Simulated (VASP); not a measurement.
# ZnSe4 in VASP: further runs

Runs on ZnSe4. Level: PBE. Tasks: single point, relaxation of cell and atoms.

All numbers are computed with VASP 6.6.1; they aren't measurements. Logs are shortened: lines on timing, memory, paths and dates and some standing lists are left out, and cuts for length are marked.

## 1. The cell of the first run

Symmetry: I-43m, No. 217, cubic system. Conventional cell: a = 6.154 Å, b = 6.154 Å, c = 6.154 Å, α = 90.00°, β = 90.00°, γ = 90.00°. Within 3.5 Å of Zn (site symmetry -43m) lie 8 Se at 2.66 to 2.67 Å. Within 3.5 Å of Se (site symmetry 3m) lie 2 Zn at 2.66 to 2.67 Å and 6 Se at 3.08 Å.

The cell was generated, and may not be a known phase.

## 2. Single point, PBE

The input, INCAR:

```
SYSTEM = ZnSe4
ALGO = Normal
EDIFF = 1E-6
ENCUT = 500
GGA = PE
GGA_COMPAT = .FALSE.
ISIF = 2
ISMEAR = 0
LASPH = .TRUE.
LCHARG = .FALSE.
LREAL = .FALSE.
LWAVE = .FALSE.
NBANDS = 26
NELM = 120
PREC = Accurate
SIGMA = 0.2
```

The input, KPOINTS:

```
k-points
0
G
  4 4 4
  0 0 0
```

The input, POSCAR:

```
ZnSe4
1.0
   -3.0771774957      3.0771774957      3.0771774957
    3.0771774957     -3.0771774957      3.0771774957
    3.0771774957      3.0771774957     -3.0771774957
Zn Se
1 4
Direct
    0.0000000000      0.0000000000      0.0000000000
    0.5017759511      0.5017759511      0.5017759511
    0.0000000000      0.0000000000      0.4982240489
    0.0000000000      0.4982240489      0.0000000000
    0.4982240489      0.0000000000      0.0000000000
```

Potentials or basis: VASP PAW PBE potentials, release 64 (Zn, Se).

Run with:

```
cat potpaw_PBE.64/Zn/POTCAR potpaw_PBE.64/Se/POTCAR > POTCAR
mpirun -np 1 vasp_std > vasp.out
```

OUTCAR:

```text
SYSTEM = ZnSe4
   EDIFF = 1E-6
   ENCUT = 500
   GGA = PE
   ISIF = 2
   ISMEAR = 0
   LASPH = .TRUE.
   LREAL = .FALSE.
   NELM = 120
   PREC = Accurate

 ion  position               nearest neighbor table
   1  0.000  0.000  0.000-   2 2.66   3 2.66   4 2.66   5 2.66   2 2.67   3 2.67   4 2.67   5 2.67

   2  0.502  0.502  0.502-   1 2.66   1 2.67
   3  0.000  0.000  0.498-   1 2.66   1 2.67
   4  0.000  0.498  0.000-   1 2.66   1 2.67
   5  0.498  0.000  0.000-   1 2.66   1 2.67

  LATTYP: Found a body centered cubic cell.
 ALAT       =     6.1543549914

  Lattice vectors:

 A1 = (  -3.0771774957,   3.0771774957,   3.0771774957)
 A2 = (   3.0771774957,  -3.0771774957,   3.0771774957)
 A3 = (   3.0771774957,   3.0771774957,  -3.0771774957)

Analysis of symmetry for initial positions (statically):
=====================================================================
 Subroutine PRICEL returns:
 Original cell was already a primitive cell.

 Routine SETGRP: Setting up the symmetry group for a
 body centered cubic supercell.

 Subroutine GETGRP returns: Found 24 space group operations
 (whereof 24 operations were pure point group operations)
 out of a pool of 48 trial point group operations.

The static configuration has the point symmetry T_d .

Analysis of symmetry for dynamics (positions and initial velocities):
=====================================================================
 Subroutine PRICEL returns:
 Original cell was already a primitive cell.

 Routine SETGRP: Setting up the symmetry group for a
 body centered cubic supercell.

 Subroutine GETGRP returns: Found 24 space group operations
 (whereof 24 operations were pure point group operations)
 out of a pool of 48 trial point group operations.

The dynamic configuration has the point symmetry T_d .

 Subroutine INISYM returns: Found 24 space group operations
 (whereof 24 operations are pure point group operations),
 and found     1 'primitive' translations

----------------------------------------------------------------------------------------

                                     Primitive cell

  volume of cell :     116.5514

  direct lattice vectors                    reciprocal lattice vectors
    -3.077177496  3.077177496  3.077177496     0.000000000  0.162486565  0.162486565
     3.077177496 -3.077177496  3.077177496     0.162486565  0.000000000  0.162486565
     3.077177496  3.077177496 -3.077177496     0.162486565  0.162486565  0.000000000

  length of vectors
     5.329827766  5.329827766  5.329827766     0.229790703  0.229790703  0.229790703

  position of ions in fractional coordinates (direct lattice)
     0.000000000  0.000000000  0.000000000
     0.501775951  0.501775951  0.501775951
     0.000000000  0.000000000  0.498224049
     0.000000000  0.498224049  0.000000000
     0.498224049  0.000000000  0.000000000

  ion indices of the primitive-cell ions
   primitive index   ion index
                 1           1
                 2           2
                 3           3
                 4           4
                 5           5

----------------------------------------------------------------------------------------

 KPOINTS: k-points

Automatic generation of k-mesh.
 Grid dimensions read from file:
 generate k-points for:    4    4    4

 Generating k-lattice:

  Cartesian coordinates                     Fractional coordinates (reciprocal lattice)
     0.000000000  0.040621641  0.040621641     0.250000000  0.000000000  0.000000000
     0.040621641  0.000000000  0.040621641     0.000000000  0.250000000  0.000000000
     0.040621641  0.040621641  0.000000000     0.000000000  0.000000000  0.250000000

  Length of vectors
     0.057447676  0.057447676  0.057447676

  Shift w.r.t. Gamma in fractional coordinates (k-lattice)
     0.000000000  0.000000000  0.000000000

 Subroutine IBZKPT returns following result:
 ===========================================

 Found      8 irreducible k-points:

 Following reciprocal coordinates:
            Coordinates               Weight
  0.000000  0.000000  0.000000      1.000000
  0.250000  0.000000  0.000000     12.000000
  0.500000  0.000000  0.000000      6.000000
  0.250000  0.250000  0.000000     24.000000
  0.250000  0.250000  0.250000      2.000000
 -0.250000  0.250000  0.250000      6.000000
  0.500000  0.500000  0.250000     12.000000
  0.500000  0.500000  0.500000      1.000000
   k-points           NKPTS =      8   k-points in BZ     NKDIM =      8   number of bands    NBANDS=     26
   number of dos      NEDOS =    301   number of ions     NIONS =      5
   total plane-waves  NPLWV =  64000
   dimension x,y,z NGX =    40 NGY =   40 NGZ =   40
   dimension x,y,z NGXF=    80 NGYF=   80 NGZF=   80
   ions per type =               1   4
   NGX,Y,Z   is equivalent  to a cutoff of  12.48, 12.48, 12.48 a.u.
   NGXF,Y,Z  is equivalent  to a cutoff of  24.95, 24.95, 24.95 a.u.
 SYSTEM =  ZnSe4
   PREC   = accura    normal or accurate (medium, high low for compatibility)
   ISTART =      0    job   : 0-new  1-cont  2-samecut
   ICHARG =      2    charge: 1-file 2-atom 10-const
   ISPIN  =      1    spin polarized calculation?
   LNONCOLLINEAR =      F non collinear calculations
   LSORBIT =      F    spin-orbit coupling
   LASPH  =      T    aspherical Exc in radial PAW
   ENCUT  =  500.0 eV  36.75 Ry    6.06 a.u.   9.72  9.72  9.72*2*pi/ulx,y,z
   NELM   =    120;   NELMIN=  2; NELMDL= -5     # of ELM steps
   EDIFF  = 0.1E-05   stopping-criterion for ELM
   LREAL  =      F    real-space projection
   EDIFFG = 0.1E-04   stopping-criterion for IOM
   NSW    =      0    number of steps for IOM
   IBRION =     -1    ionic relax: 0-MD 1-quasi-New 2-CG
   NFREE  =      0    steps in history (QN), initial steepest desc. (CG)
   ISIF   =      2    stress and relaxation
   ISYM   =      2    0-nonsym 1-usesym 2-fastsym
   POTIM  = 0.5000    time-step for ionic-motion
   TEBEG  =    0.0;   TEEND  =   0.0 temperature during run
   PSTRESS=    0.0 pullay stress
   NELECT =      36.0000    total number of electrons
   NUPDOWN=      -1.0000    fix difference up-down
   EMIN   =  10.00;   EMAX   =-10.00  energy-range for DOS
   EFERMI =   0.00;   METHOD = LEGACY
   ISMEAR =     0;   SIGMA  =   0.20  broadening in eV -4-tet -1-fermi 0-gaus
   EFERMI_NEDOS =   21; number of points for ismear=-14 and -15
   IALGO  =     38    algorithm
   IMIX   =      4    mixing-type and parameters
     AMIX     =   0.40;   BMIX     =  1.00
     AMIX_MAG =   1.60;   BMIX_MAG =  1.00
  volume/ion in A,a.u.               =      23.31       157.31
  Fermi-wavevector in a.u.,A,eV,Ry     =   1.106632  2.091231 16.662154  1.224634
  Thomas-Fermi vector in A             =   2.243135
   LORBIT       =      0    0 simple, 1 ext, 2 COOP (PROOUT), +10 PAW based schemes
   GGA     = PE    functional components
   LHFCALC =     F    Hartree Fock is set to
   AEXX    =    0.0000 exact exchange contribution
   IVDW    =     0    specifies the selected vdW correction
   LEPSILON=     F    determine dielectric tensor
   LRPA    =     F    only Hartree local field effects (RPA)
 non-spin polarized calculation
 Gauss-broadening in eV      SIGMA  =   0.20
  energy-cutoff  :      500.00
  volume of cell :      116.55
 maximum number of plane-waves:      2988
 NGX is ok and might be reduce to    40

 number of electron      36.0000006 magnetization

 Free energy of the ion-electron system (eV)
  ---------------------------------------------------
  ext. energy  EPLUGINS =         0.00000000
  ---------------------------------------------------
  free energy    TOTEN  =       -13.67004957 eV

  energy without entropy =      -13.60601754  energy(sigma->0) =      -13.63803355

 E-fermi :   3.3807     XC(G=0):  -9.6051

 val. band max:        3.0423314538   @ k =   0.2500   0.2500   0.0000
 cond. band min:       3.4014748908   @ k =   0.5000   0.5000   0.2500
 fundamental gap:      0.3591434369
 Fermi energy:         3.3806563947

 k-point     1 :       0.0000    0.0000    0.0000
  band No.  band energies     occupation
      1     -11.6162      2.00000
      2      -8.8994      2.00000
      3      -8.8994      2.00000
      4      -8.8994      2.00000
      5      -4.0432      2.00000
      6      -4.0432      2.00000
[... 18 lines left out ...]
     25       9.1198      0.00000
     26      10.6240      0.00000

 k-point     2 :       0.2500    0.0000    0.0000
  band No.  band energies     occupation
      1     -11.2872      2.00000
      2      -9.3681      2.00000
      3      -8.9792      2.00000
      4      -8.9689      2.00000
      5      -4.1535      2.00000
      6      -4.1468      2.00000
[... 18 lines left out ...]
     25      10.2086      0.00000
     26      10.9527      0.00000

 k-point     3 :       0.5000    0.0000    0.0000
  band No.  band energies     occupation
      1     -10.4898      2.00000
      2     -10.3112      2.00000
      3      -9.0551      2.00000
      4      -9.0358      2.00000
      5      -4.3657      2.00000
      6      -4.3169      2.00000
[... 18 lines left out ...]
     25      10.8936      0.00000
     26      11.0186      0.00000

 k-point     4 :       0.2500    0.2500    0.0000
  band No.  band energies     occupation
      1     -10.6847      2.00000
      2      -9.7357      2.00000
      3      -9.6829      2.00000
      4      -8.8047      2.00000
      5      -4.3326      2.00000
      6      -4.1915      2.00000
[... 18 lines left out ...]
     25      10.1823      0.00000
     26      10.3210      0.00000

 k-point     5 :       0.2500    0.2500    0.2500
  band No.  band energies     occupation
      1      -9.9888      2.00000
      2      -9.7647      2.00000
      3      -9.7647      2.00000
      4      -9.7647      2.00000
      5      -4.1801      2.00000
      6      -4.1801      2.00000
[... 18 lines left out ...]
     25      10.5478      0.00000
     26      11.5407      0.00000

 k-point     6 :      -0.2500    0.2500    0.2500
  band No.  band energies     occupation
      1     -10.9973      2.00000
      2      -9.5963      2.00000
      3      -9.5963      2.00000
      4      -8.3214      2.00000
      5      -4.2026      2.00000
      6      -4.2026      2.00000
[... 18 lines left out ...]
     25       9.8344      0.00000
     26       9.8344      0.00000

 k-point     7 :       0.5000    0.5000    0.2500
  band No.  band energies     occupation
      1     -10.3246      2.00000
      2     -10.2260      2.00000
      3      -9.8421      2.00000
      4      -8.0488      2.00000
      5      -4.3800      2.00000
      6      -4.3326      2.00000
[... 18 lines left out ...]
     25       9.9713      0.00000
     26      11.5809      0.00000

 k-point     8 :       0.5000    0.5000    0.5000
  band No.  band energies     occupation
      1     -10.1356      2.00000
      2     -10.1356      2.00000
      3     -10.1356      2.00000
      4      -7.5208      2.00000
      5      -4.7060      2.00000
      6      -4.3486      2.00000
[... 18 lines left out ...]
     25       8.8258      0.00000
     26      11.8299      0.00000

------------------------ aborting loop because EDIFF is reached ----------------------------------------

  FORCE on cell =-STRESS in cart. coord.  units (eV):
  Direction    XX          YY          ZZ          XY          YZ          ZX
  --------------------------------------------------------------------------------------
  -------------------------------------------------------------------------------------
  Total       -0.0424899     -0.0424899     -0.0424899      0.0000000     -0.0000000     -0.0000000
  in kB       -0.5840891     -0.5840891     -0.5840891      0.0000000     -0.0000000     -0.0000000
  external PRESSURE =      -0.5840891 kB  Pullay stress =       0.0000000 kB

 VOLUME and BASIS-vectors are now :
 -----------------------------------------------------------------------------
  energy-cutoff  :      500.00
  volume of cell :      116.55
      direct lattice vectors                 reciprocal lattice vectors
    -3.077177496  3.077177496  3.077177496     0.000000000  0.162486565  0.162486565
     3.077177496 -3.077177496  3.077177496     0.162486565  0.000000000  0.162486565
     3.077177496  3.077177496 -3.077177496     0.162486565  0.162486565  0.000000000

 POSITION                                       TOTAL-FORCE (eV/Angst)
 -----------------------------------------------------------------------------------
      0.00000      0.00000      0.00000        -0.000000      0.000000     -0.000000
      1.54405      1.54405      1.54405        -0.018684     -0.018684     -0.018684
      1.53312      1.53312     -1.53312         0.018684      0.018684     -0.018684
      1.53312     -1.53312      1.53312         0.018684     -0.018684      0.018684
     -1.53312      1.53312      1.53312        -0.018684      0.018684      0.018684
 -----------------------------------------------------------------------------------
    total drift:                                0.000008      0.000008      0.000014

  FREE ENERGIE OF THE ION-ELECTRON SYSTEM (eV)
  ---------------------------------------------------
  free  energy   TOTEN  =       -13.6700495739 eV

  energy  without entropy=      -13.6060175351  energy(sigma->0) =      -13.63803355
```

It took 23 s on 1 thread of Intel Xeon (Emerald Rapids), shared host; peak memory 0.24 GiB.

What came out:

- Free energy: -13.6700 eV
- Pressure: -0.1 GPa
- Largest force: 0.032 eV/Å
- Band gap on the k mesh: zero (bands 18 and 19 overlap by 3.11 eV)

Forces in eV/Å, atoms in the order of the input:
```
Zn   0.000  0.000  0.000
Se  -0.019 -0.019 -0.019
Se   0.019  0.019 -0.019
Se   0.019 -0.019  0.019
Se  -0.019  0.019  0.019
```

Caveat: the k points lie up to 0.36 Å⁻¹ apart, too coarse for converged energies and pressures of a metal.

## 3. Relaxation of cell and atoms, PBE

This run uses another cell than the first one, of 24.45 Å³/atom.

The input, INCAR:

```
PREC = Accurate
ENCUT = 500
EDIFF = 1E-7
ISMEAR = 0
SIGMA = 0.2
LREAL = False
LASPH = True
NELM = 120
ALGO = Normal
ISIF = 3
LWAVE = False
LCHARG = False
GGA = PE
IBRION = 2
NSW = 36
EDIFFG = -0.08
GGA_COMPAT = False
NELMIN = 4
```

The input, KPOINTS:

```
Automatic mesh
0
Gamma
  4 4 4
```

The input, POSCAR:

```
ZnSe4
1.0
   -3.1265974800      3.1265974800      3.1265974800
    3.1265974800     -3.1265974800      3.1265974800
    3.1265974800      3.1265974800     -3.1265974800
Zn Se
1 4
Direct
    0.0000000000      0.0000000000      0.0000000000
    0.0000000000      0.0000000000      0.5000000000
    0.5000000000      0.0000000000      0.0000000000
    0.5000000000      0.5000000000      0.5000000000
    0.0000000000      0.5000000000      0.0000000000
```

Potentials or basis: VASP PAW PBE potentials, release 64 (Zn, Se).

Run with:

```
cat potpaw_PBE.64/Zn/POTCAR potpaw_PBE.64/Se/POTCAR > POTCAR
mpirun -np 1 vasp_std > vasp.out
```

It took 86 s on 1 thread of Intel Xeon 8481C, shared host; peak memory 0.25 GiB.

It converged, with:

* Free energy: -13.6709 eV
* Relaxed volume: 23.29 Å³/atom
* Relaxed cell: a = 5.328 Å, b = 5.328 Å, c = 5.328 Å, α = 109.47°, β = 109.47°, γ = 109.47°
* Space group after relaxing (to 0.1 Å): Im-3m (No. 229)
* Energy gained by relaxing: 9.9 meV/atom
* Ionic steps: 3
* Pressure after relaxing: 0.0 GPa
* Band gap on the k mesh: zero (bands 18 and 19 overlap by 3.12 eV)

The path:
```csv
step,energy change (eV),largest force (eV/Å),pressure (GPa),volume (Å³)
1,0.0000,0.0000,-2.61,122.26
2,-0.0478,0.0000,0.58,115.36
3,-0.0497,0.0000,0.00,116.43
```

Final structure:
```yaml
crystal:
  lattice:
    - [-3.07610, 3.07610, 3.07610]
    - [3.07610, -3.07610, 3.07610]
    - [3.07610, 3.07610, -3.07610]
  atoms:
    - { symbol: Zn, position: [0.00000, 0.00000, 0.00000] }
    - { symbol: Se, position: [0.00000, 0.00000, 0.50000] }
    - { symbol: Se, position: [0.50000, 0.00000, 0.00000] }
    - { symbol: Se, position: [0.50000, 0.50000, 0.50000] }
    - { symbol: Se, position: [0.00000, 0.50000, 0.00000] }
```

Levels at points of the mesh, in eV from the Fermi level:
| k point | band 13 | band 14 | band 15 | band 16 | band 17 | band 18 | band 19 | band 20 | band 21 | band 22 |
| --- | --- | --- | --- | --- | --- | --- | --- | --- | --- | --- |
| (0.00, 0.00, 0.00) | -4.04 | -4.04 | -4.04 | -1.67 | 0.26 | 0.26 | 0.26 | 1.67 | 2.38 | 2.38 |
| (0.50, 0.00, 0.00) | -3.05 | -2.55 | -2.42 | -2.34 | -1.40 | -1.26 | -1.23 | 1.16 | 1.32 | 2.91 |
| (0.50, 0.50, 0.50) | -2.84 | -2.84 | -2.84 | 1.26 | 1.26 | 1.26 | 1.54 | 1.54 | 1.54 | 3.55 |

The gap in the log of VASP goes by the Fermi energy; the results here count the filled bands.